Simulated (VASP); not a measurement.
**HfB2: single point with PBE+D3(BJ)**

Crystal: HfB2.

```
CELL_PARAMETERS angstrom
3.13268 0.00000 0.00000
-1.56634 2.71298 0.00000
0.00000 0.00000 3.47921
ATOMIC_POSITIONS crystal
Hf 0.00000 0.00000 0.00000
B 0.33333 0.66667 0.50000
B 0.66667 0.33333 0.50000
```

- Program: VASP 6.6.1
- Task: single point
- Functional: PBE
- Dispersion: D3(BJ)
- Potentials or basis: VASP PAW PBE potentials, release 64 (Hf_pv, B)
- Cutoff: 520 eV
- k mesh: 6 × 6 × 6
- Occupations: gaussian, width 0.1 eV
- Spin: no spin polarisation
- Dipole correction: no
- Further INCAR settings: ALGO = Normal; EDIFF = 1e-06; NBANDS = 15

The pressure is -3.5 GPa and the band gap on the k mesh is zero (bands 8 and 9 overlap by 1.17 eV). The dispersion energy per atom is -0.364 eV.

Stress tensor (GPa, compression positive):
```
-2.59  0.00  0.00
 0.00 -2.59  0.00
 0.00  0.00 -5.39
```

Levels at points of the mesh, in eV from the Fermi level:
```
           k point  band 5  band 6  band 7  band 8  band 9  band 10  band 11  band 12
(0.00, 0.00, 0.00)   -2.62   -2.49   -2.49   -2.40    4.45     4.45     5.08     5.08
(0.50, 0.00, 0.00)   -8.66   -3.76   -3.04   -2.47    2.51     3.14     6.01     6.20
(0.00, 0.00, 0.50)   -7.98   -0.80   -0.80    0.74    0.74     1.43     1.43     2.61
(0.50, 0.00, 0.50)   -7.13   -4.58   -4.31   -2.26    4.43     4.55     6.73     7.61
```

It took 6.5 s on 1 thread of Intel(R) Xeon(R) 6975P-C (Granite Rapids), on a shared host, peak memory 0.16 GiB.

Caveat: the k points lie up to 0.39 Å⁻¹ apart, too coarse for converged energies and pressures of a metal; spin-orbit coupling is left out, which moves the levels of the heavy elements.
